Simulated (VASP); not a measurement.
# V (C2/c) in VASP: single point with BLYP

Aim: the single point of V with BLYP.

Everything below comes from runs of VASP 6.6.1. Logs are shortened: lines on timing, memory, paths and dates and some standing lists are left out, and cuts for length are marked.

### 1 The cell of the first run

The typed cell holds 2 atoms: a = 4.688 Å, b = 4.688 Å, c = 2.811 Å, α = 96.61°, β = 96.61°, γ = 149.57°.

### 2 Single point, BLYP

INCAR reads:

```
SYSTEM = V
PREC = Accurate ; ENCUT = 520
EDIFF = 1E-6 ; ISMEAR = -1
SIGMA = 0.1 ; LREAL = .False.
LASPH = .True. ; NELM = 100
ALGO = Normal ; ISIF = 2
LWAVE = .False. ; LCHARG = .False.
GGA = B5 ; ALDAX = 1.0
AGGAX = 1.0 ; AGGAC = 1.0
ALDAC = 0.0 ; NBANDS = 20
KPAR = 4
```

KPOINTS reads:

```
regular mesh
0
Gamma
  24 24 20
  0 0 0
```

POSCAR reads:

```
V
1.0
   -3.1988097405      3.1980522153      1.2302377003
    3.1980522153     -3.1988097405      1.2302377003
    1.7863711767      1.7863711767     -1.2316251089
V
2
Direct
    0.0000005475      0.9999994525      1.0000000000
    0.7499994525      0.2500005475      0.5000000000
```

Potentials or basis: VASP PAW PBE potentials, release 64 (V_sv).

The run is started by

```console
$ cat potpaw_PBE.64/V_sv/POTCAR > POTCAR
$ mpirun -np 4 vasp_std > vasp.out
```

OUTCAR:

```text
SYSTEM = V
   PREC = Accurate
   ENCUT = 520
   EDIFF = 1E-6
   ISMEAR = -1
   LREAL = .False.
   LASPH = .True.
   NELM = 100
   ISIF = 2
   GGA = B5

 ion  position               nearest neighbor table
   1  0.000  1.000  0.000-   2 2.66   2 2.66   2 2.66   2 2.66
   2  0.750  0.250  0.500-   1 2.66   1 2.66   1 2.66   1 2.66

  Warning from LATTYP: Got some problem with cell dimensions!
  Tried to take original basis but could not verify dimensions!
  LATTYP: Found a base centered monoclinic cell.
 ALAT       =     2.4604756338
 B/A-ratio  =     3.6767398995
 C/A-ratio  =     1.1413904738
 COS(beta)  =    -0.4371765609

  Lattice vectors:

 A1 = (   3.1988097405,  -3.1980522153,  -1.2302377003)
 A2 = (  -3.1980522153,   3.1988097405,  -1.2302377003)
 A3 = (   1.7856136515,   1.7856136515,   1.2288502917)

Analysis of symmetry for initial positions (statically):
=====================================================================
 Subroutine PRICEL returns:
 Original cell was already a primitive cell.

 Routine SETGRP: Setting up the symmetry group for a
 base centered monoclinic supercell.

 Subroutine GETGRP returns: Found  4 space group operations
 (whereof  2 operations were pure point group operations)
 out of a pool of  4 trial point group operations.

The static configuration has the point symmetry C_2 .
 The point group associated with its full space group is C_2h.

Analysis of symmetry for dynamics (positions and initial velocities):
=====================================================================
 Subroutine PRICEL returns:
 Original cell was already a primitive cell.

 Routine SETGRP: Setting up the symmetry group for a
 base centered monoclinic supercell.

 Subroutine GETGRP returns: Found  4 space group operations
 (whereof  2 operations were pure point group operations)
 out of a pool of  4 trial point group operations.

The dynamic configuration has the point symmetry C_2 .
 The point group associated with its full space group is C_2h.

 Subroutine INISYM returns: Found  4 space group operations
 (whereof  2 operations are pure point group operations),
 and found     1 'primitive' translations

----------------------------------------------------------------------------------------

                                     Primitive cell

  volume of cell :      28.1103

[... 83 lines left out ...]
   LNONCOLLINEAR =      F non collinear calculations
   LSORBIT =      F    spin-orbit coupling
   LASPH  =      T    aspherical Exc in radial PAW
   ENCUT  =  520.0 eV  38.22 Ry    6.18 a.u.   8.72  8.72  5.23*2*pi/ulx,y,z
   NELM   =    100;   NELMIN=  2; NELMDL= -5     # of ELM steps
   EDIFF  = 0.1E-05   stopping-criterion for ELM
   LREAL  =      F    real-space projection
   EDIFFG = 0.1E-04   stopping-criterion for IOM
   NSW    =      0    number of steps for IOM
   IBRION =     -1    ionic relax: 0-MD 1-quasi-New 2-CG
   NFREE  =      0    steps in history (QN), initial steepest desc. (CG)
   ISIF   =      2    stress and relaxation
   ISYM   =      2    0-nonsym 1-usesym 2-fastsym
   POTIM  = 0.5000    time-step for ionic-motion
   TEBEG  =    0.0;   TEEND  =   0.0 temperature during run
   PSTRESS=    0.0 pullay stress
   NELECT =      26.0000    total number of electrons
   NUPDOWN=      -1.0000    fix difference up-down
   EMIN   =  10.00;   EMAX   =-10.00  energy-range for DOS
   EFERMI =   0.00;   METHOD = LEGACY
   ISMEAR =    -1;   SIGMA  =   0.10  broadening in eV -4-tet -1-fermi 0-gaus
   EFERMI_NEDOS =   21; number of points for ismear=-14 and -15
   IALGO  =     38    algorithm
   IMIX   =      4    mixing-type and parameters
     AMIX     =   0.40;   BMIX     =  1.00
     AMIX_MAG =   1.60;   BMIX_MAG =  1.00
  volume/ion in A,a.u.               =      14.06        94.85
  Fermi-wavevector in a.u.,A,eV,Ry     =   1.595062  3.014229 34.616232  2.544221
  Thomas-Fermi vector in A             =   2.693039
   LORBIT       =      0    0 simple, 1 ext, 2 COOP (PROOUT), +10 PAW based schemes
   GGA     = B5    functional components
   LHFCALC =     F    Hartree Fock is set to
   AEXX    =    0.0000 exact exchange contribution
   IVDW    =     0    specifies the selected vdW correction
   LEPSILON=     F    determine dielectric tensor
   LRPA    =     F    only Hartree local field effects (RPA)
 non-spin polarized calculation
  energy-cutoff  :      520.00
  volume of cell :       28.11
 maximum number of plane-waves:       780
   NGX = 17   NGY = 17   NGZ = 11

 number of electron      25.9999990 magnetization

 Free energy of the ion-electron system (eV)
  ---------------------------------------------------
  ext. energy  EPLUGINS =         0.00000000
  ---------------------------------------------------
  free energy    TOTEN  =       -15.55640090 eV

  energy without entropy =      -15.46267286  energy(sigma->0) =      -15.50953688

 E-fermi :   9.8151     XC(G=0): -12.1079

 val. band max:        9.8148079071   @ k =   0.2083   0.0417   0.2000
 cond. band min:       9.8157435683   @ k =  -0.3750   0.3333  -0.0000
 fundamental gap:      0.0009356612
 Fermi energy:         9.8150605632

 k-point     1 :       0.0000    0.0000    0.0000
  band No.  band energies     occupation
      1     -53.8304      2.00000
      2     -53.6875      2.00000
      3     -28.1798      2.00000
      4     -27.5933      2.00000
      5     -27.4443      2.00000
      6     -27.4319      2.00000
[... 541 lines left out ...]
     19      14.4099      0.00000
     20      16.1270      0.00000

 [... further k-points ...]

------------------------ aborting loop because EDIFF is reached ----------------------------------------

  FORCE on cell =-STRESS in cart. coord.  units (eV):
  Direction    XX          YY          ZZ          XY          YZ          ZX
  --------------------------------------------------------------------------------------
  -------------------------------------------------------------------------------------
  Total        0.0202609      0.0202609      0.0743521     -0.0309317      0.0033165      0.0033164
  in kB        1.1547922      1.1547922      4.2377762     -1.7629839      0.1890298      0.1890221
  external PRESSURE =       2.1824535 kB  Pullay stress =       0.0000000 kB

 VOLUME and BASIS-vectors are now :
 -----------------------------------------------------------------------------
  energy-cutoff  :      520.00
  volume of cell :       28.11
      direct lattice vectors                 reciprocal lattice vectors
    -3.198809741  3.198052215  1.230237700     0.061972768  0.218299418  0.406511812
     3.198052215 -3.198809741  1.230237700     0.218299418  0.061972768  0.406511812
     1.786371177  1.786371177 -1.231625109     0.279956463  0.279956463  0.000172385

 POSITION                                       TOTAL-FORCE (eV/Angst)
 -----------------------------------------------------------------------------------
      3.19805     -3.19881      1.23024         0.001119     -0.001119     -0.000000
     -0.70641      2.49202      0.61443        -0.001119      0.001119      0.000000
 -----------------------------------------------------------------------------------
    total drift:                                0.000000      0.000000      0.000000

  FREE ENERGIE OF THE ION-ELECTRON SYSTEM (eV)
  ---------------------------------------------------
  free  energy   TOTEN  =       -15.5564008957 eV

  energy  without entropy=      -15.4626728597  energy(sigma->0) =      -15.50953688
```

stdout:

```text
POSCAR found type information on POSCAR V
 POSCAR found :  1 types and       2 ions
 scaLAPACK will be used
 -----------------------------------------------------------------------------
|                                                                             |
|                                                                             |
|     You enforced a specific xc type in the INCAR file but a different       |
|     I HOPE YOU KNOW WHAT YOU ARE DOING!                                     |
|                                                                             |
 -----------------------------------------------------------------------------

 LDA part: xc-table for (Slater(with rela. corr.)+VWN5), standard interpolation
 POSCAR, INCAR and KPOINTS ok, starting setup
 FFT: planning ... GRIDC
 FFT: planning ... GRID_SOFT
 FFT: planning ... GRID
 WAVECAR not read
 entering main loop
```

It took 15 min on 4 MPI ranks of Oxide Virtual Turin-like, shared host; peak memory 1.3 GiB.

What came out:

```
Free energy            : -15.5564 eV
Pressure               : 0.2 GPa
Band gap on the k mesh : zero (bands 13 and 14 overlap by 2.15 eV)
```

Caveat: the PAW data sets were made with another functional, which shifts forces and pressure a little.
